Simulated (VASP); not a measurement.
# Be5Ir in VASP: further runs, part 2 of 2

VASP 6.6.1. The steps go on from the part before.

### 3 Relaxation of cell and atoms, PBE

The input, INCAR:

```
ALGO = Fast
EDIFF = 1E-7
EDIFFG = -0.01
ENCUT = 600
GGA = PE
IBRION = 2
ISIF = 3
ISMEAR = 0
LASPH = True
LCHARG = False
LREAL = False
LWAVE = False
NELM = 60
NSW = 100
PREC = Accurate
SIGMA = 0.1
```

The input, KPOINTS:

```
k-points
0
Gamma
  12 12 10
```

The input, POSCAR:

```
Be5Ir
1.0
    4.1994099950      0.0000000000      0.0000000000
   -2.0997049975      3.6367957366      0.0000000000
    0.0000000000      0.0000000000      3.5276257317
Be Ir
5 1
Direct
    0.6666666667      0.3333333333      0.5000000000
    0.3333333333      0.6666666667      0.5000000000
    0.0000000000      0.6015351030      0.0000000000
    0.6015351030      0.0000000000      0.0000000000
    0.3984648970      0.3984648970      0.0000000000
    0.0000000000      0.0000000000      0.5000000000
```

Potentials or basis: VASP PAW PBE potentials, release 64 (Be, Ir).

Started as:

```
cat potpaw_PBE.64/Be/POTCAR potpaw_PBE.64/Ir/POTCAR > POTCAR
mpirun -np 1 vasp_std > vasp.out
```

OUTCAR:

```text
EDIFF = 1E-7
   EDIFFG = -0.01
   ENCUT = 600
   GGA = PE
   IBRION = 2
   ISIF = 3
   ISMEAR = 0
   LASPH = True
   LREAL = False
   NELM = 60
   NSW = 100
   PREC = Accurate

 ion  position               nearest neighbor table
   1  0.667  0.333  0.500-   4 2.18   4 2.18   3 2.18   3 2.18   5 2.18   5 2.18   6 2.42   6 2.42
                             6 2.42
   2  0.333  0.667  0.500-   3 2.18   3 2.18   4 2.18   4 2.18   5 2.18   5 2.18   6 2.42   6 2.42
                             6 2.42
   3  0.000  0.602  0.000-   2 2.18   2 2.18   1 2.18   1 2.18   5 2.23   5 2.23   4 2.23   4 2.23
                             6 2.43   6 2.43
   4  0.602  0.000  0.000-   1 2.18   1 2.18   2 2.18   2 2.18   5 2.23   3 2.23   5 2.23   3 2.23
                             6 2.43   6 2.43
   5  0.398  0.398  0.000-   1 2.18   1 2.18   2 2.18   2 2.18   3 2.23   3 2.23   4 2.23   4 2.23
                             6 2.43   6 2.43
   6  0.000  0.000  0.500-   1 2.42   2 2.42   1 2.42   2 2.42   1 2.42   2 2.42   4 2.43   4 2.43
                             3 2.43   5 2.43   5 2.43   3 2.43

  LATTYP: Found a hexagonal cell.
 ALAT       =     4.1994099950
 C/A-ratio  =     0.8400288936

  Lattice vectors:

 A1 = (   4.1994099950,   0.0000000000,   0.0000000000)
 A2 = (  -2.0997049975,   3.6367957366,   0.0000000000)
 A3 = (   0.0000000000,   0.0000000000,   3.5276257317)

Analysis of symmetry for initial positions (statically):
=====================================================================
 Subroutine PRICEL returns:
 Original cell was already a primitive cell.

 Routine SETGRP: Setting up the symmetry group for a
 hexagonal supercell.

 Subroutine GETGRP returns: Found 12 space group operations
 (whereof 12 operations were pure point group operations)
 out of a pool of 24 trial point group operations.

The static configuration has the point symmetry D_3h.

Analysis of symmetry for dynamics (positions and initial velocities):
=====================================================================
 Subroutine PRICEL returns:
[... 169 lines left out ...]

------------------------ aborting loop because EDIFF is reached ----------------------------------------

  FORCE on cell =-STRESS in cart. coord.  units (eV):
  Direction    XX          YY          ZZ          XY          YZ          ZX
  --------------------------------------------------------------------------------------
  -------------------------------------------------------------------------------------
  Total        0.0347456      0.0347456      0.2488844      0.0000000      0.0000000      0.0000000
  in kB        1.0332871      1.0332871      7.4014809      0.0000000      0.0000000      0.0000000
  external PRESSURE =       3.1560184 kB  Pullay stress =       0.0000000 kB
[... 101 lines left out ...]
  FREE ENERGIE OF THE ION-ELECTRON SYSTEM (eV)
  ---------------------------------------------------
  free  energy   TOTEN  =       -29.3643068008 eV

  energy  without entropy=      -29.3552827502  energy(sigma->0) =      -29.35979478

[... ionic steps 4 to 8 ...]

--------------------------------------- Ionic step        9  -------------------------------------------

 number of electron      19.0000002 magnetization

------------------------ aborting loop because EDIFF is reached ----------------------------------------
[... 75 lines left out ...]
--------------------------------------- Ionic step       11  -------------------------------------------

 number of electron      19.0000002 magnetization

 Free energy of the ion-electron system (eV)
  ---------------------------------------------------
  ext. energy  EPLUGINS =         0.00000000
  ---------------------------------------------------
  free energy    TOTEN  =       -29.36540561 eV

  energy without entropy =      -29.35589632  energy(sigma->0) =      -29.36065097

 E-fermi :   7.0830     XC(G=0): -11.4428

 val. band max:        7.0749344603   @ k =   0.0833   0.0833   0.3000
 cond. band min:       7.0853090848   @ k =   0.0833  -0.0000   0.2000
 fundamental gap:      0.0103746245
 Fermi energy:         7.0829635506

 k-point     1 :       0.0000    0.0000    0.0000
  band No.  band energies     occupation
      1      -3.4151      2.00000
      2       2.1443      2.00000
      3       2.1443      2.00000
      4       2.8266      2.00000
      5       4.5263      2.00000
      6       4.7096      2.00000
      7       4.8453      2.00000
      8       4.8453      2.00000
      9       6.4544      2.00000
     10       6.4544      2.00000
     11       8.8656      0.00000
     12      10.9560      0.00000
     13      10.9560      0.00000
[... 354 lines left out ...]
  band No.  band energies     occupation
      1      -2.2188      2.00000
      2       0.4843      2.00000
      3       2.2512      2.00000
      4       2.9731      2.00000
      5       3.1776      2.00000
      6       4.3337      2.00000
      7       4.4225      2.00000
      8       5.2599      2.00000
      9       6.2660      2.00000
     10       7.2018      0.09278
     11       9.7832      0.00000
     12      10.9500      0.00000
     13      11.9416      0.00000

 [... further k-points ...]
[... 5 lines left out ...]
  --------------------------------------------------------------------------------------
  -------------------------------------------------------------------------------------
  Total       -0.0368038     -0.0368038      0.0263241      0.0000000     -0.0000000     -0.0000000
  in kB       -1.0897937     -1.0897937      0.7794804      0.0000000     -0.0000000     -0.0000000
  external PRESSURE =      -0.4667023 kB  Pullay stress =       0.0000000 kB
[... 21 lines left out ...]
  FREE ENERGIE OF THE ION-ELECTRON SYSTEM (eV)
  ---------------------------------------------------
  free  energy   TOTEN  =       -29.3654056115 eV

  energy  without entropy=      -29.3558963210  energy(sigma->0) =      -29.36065097

 reached required accuracy - stopping structural energy minimisation
```

OSZICAR:

```text
N       E                     dE             d eps       ncg     rms          rms(c)
DAV:   1     0.932045749139E+02    0.93205E+02   -0.85781E+03  2964   0.143E+03
DAV:   2    -0.222064194098E+02   -0.11541E+03   -0.11006E+03  2992   0.311E+02
DAV:   3    -0.323722303610E+02   -0.10166E+02   -0.96284E+01  4239   0.765E+01
[... 96 lines left out ...]
RMM:   2    -0.293654104712E+02    0.43346E-04   -0.16942E-04  2964   0.134E-01    0.227E-02
RMM:   3    -0.293654060973E+02    0.43739E-05   -0.27428E-05  2969   0.670E-02    0.551E-03
RMM:   4    -0.293654057743E+02    0.32297E-06   -0.13073E-05  2993   0.223E-02    0.332E-03
RMM:   5    -0.293654057080E+02    0.66275E-07   -0.13951E-06  2871   0.139E-02    0.110E-03
RMM:   6    -0.293654056115E+02    0.96490E-07   -0.52979E-07  2422   0.461E-03
  11 F= -.29365406E+02 E0= -.29360651E+02  d E =-.606758E-04
```

CONTCAR:

```text
Be5Ir
   1.00000000000000
     4.1989502739034030    0.0000000000000000    0.0000000000000000
    -2.0994751369517015    3.6363976064516845   -0.0000000000000000
    -0.0000000000000000    0.0000000000000000    3.5436168186843346
  Be              Ir
     5     1
Direct
     0.6666666667000030    0.3333333332999970    0.5000000000000000
     0.3333333332999970    0.6666666667000030    0.5000000000000000
     0.0000000000000000    0.6057521832642546    0.0000000000000000
     0.6057521832642546    0.0000000000000000    0.0000000000000000
     0.3942478167357452    0.3942478167357452    0.0000000000000000
     0.0000000000000000    0.0000000000000000    0.5000000000000000

  0.00000000E+00  0.00000000E+00  0.00000000E+00
  0.00000000E+00  0.00000000E+00  0.00000000E+00
  0.00000000E+00  0.00000000E+00  0.00000000E+00
  0.00000000E+00  0.00000000E+00  0.00000000E+00
  0.00000000E+00  0.00000000E+00  0.00000000E+00
  0.00000000E+00  0.00000000E+00  0.00000000E+00
```

It took 9.1 min on 1 thread of Oxide Virtual Turin-like, shared host; peak memory 0.24 GiB.

What came out:

| Item | Value |
| --- | --- |
| Free energy | -29.3654 eV |
| Relaxed volume | 9.02 Å³/atom |
| Relaxed cell | a = 4.199 Å, b = 4.199 Å, c = 3.544 Å, α = 90.00°, β = 90.00°, γ = 120.00° |
| Space group after relaxing (to 0.05 Å) | P-62m (No. 189) |
| Energy gained by relaxing | 0.3 meV/atom |
| Ionic steps | 11 |
| Pressure after relaxing | 0.0 GPa |
| Largest force after relaxing | 0.007 eV/Å |

Forces on the atoms (eV/Å):
```
Be   0.000  0.000  0.000
Be   0.000  0.000  0.000
Be  -0.004  0.006  0.000
Be   0.007  0.000  0.000
Be  -0.004 -0.006  0.000
Ir   0.000  0.000  0.000
```

Step by step:
| step | energy change (eV) | largest force (eV/Å) | pressure (GPa) | volume (Å³) |
| --- | --- | --- | --- | --- |
| 1 | 0.0000 | 0.0279 | 0.32 | 53.88 |
| 2 | -0.0004 | 0.0332 | -0.07 | 54.01 |
| 3 | -0.0004 | 0.0368 | -0.33 | 54.11 |
| 4 | -0.0007 | 0.0345 | -0.24 | 54.10 |
| 5 | -0.0009 | 0.0313 | -0.09 | 54.08 |
| 6 | -0.0012 | 0.0225 | 0.08 | 54.03 |
| 7 | -0.0013 | 0.0139 | 0.25 | 53.99 |
| 8 | -0.0013 | 0.0116 | 0.29 | 53.97 |
| 9 | -0.0015 | 0.0079 | 0.01 | 54.08 |
| 10 | -0.0015 | 0.0076 | -0.01 | 54.09 |
| 11 | -0.0015 | 0.0074 | -0.05 | 54.11 |

Final structure:
```
CELL_PARAMETERS angstrom
4.19895 0.00000 0.00000
-2.09948 3.63640 0.00000
0.00000 0.00000 3.54362
ATOMIC_POSITIONS crystal
Be 0.66667 0.33333 0.50000
Be 0.33333 0.66667 0.50000
Be 0.00000 0.60575 0.00000
Be 0.60575 0.00000 0.00000
Be 0.39425 0.39425 0.00000
Ir 0.00000 0.00000 0.50000
```

Levels at points of the mesh, in eV from the Fermi level:
| k point | band 6 | band 7 | band 8 | band 9 | band 10 | band 11 | band 12 | band 13 |
| --- | --- | --- | --- | --- | --- | --- | --- | --- |
| (0.00, 0.00, 0.00) | -2.37 | -2.24 | -2.24 | -0.63 | -0.63 | 1.78 | 3.87 | 3.87 |
| (0.50, 0.00, 0.00) | -3.08 | -2.81 | -2.50 | -0.03 | 0.83 | 2.70 | 3.17 | 5.49 |
| (0.00, 0.00, 0.50) | -3.84 | -2.27 | -1.01 | 2.37 | 2.77 | 2.77 | 2.85 | 2.85 |
| (0.50, 0.00, 0.50) | -3.03 | -2.53 | -1.85 | -1.77 | -0.83 | -0.55 | 4.92 | 5.22 |

Caveat: spin-orbit coupling is left out, which moves the levels of the heavy elements.
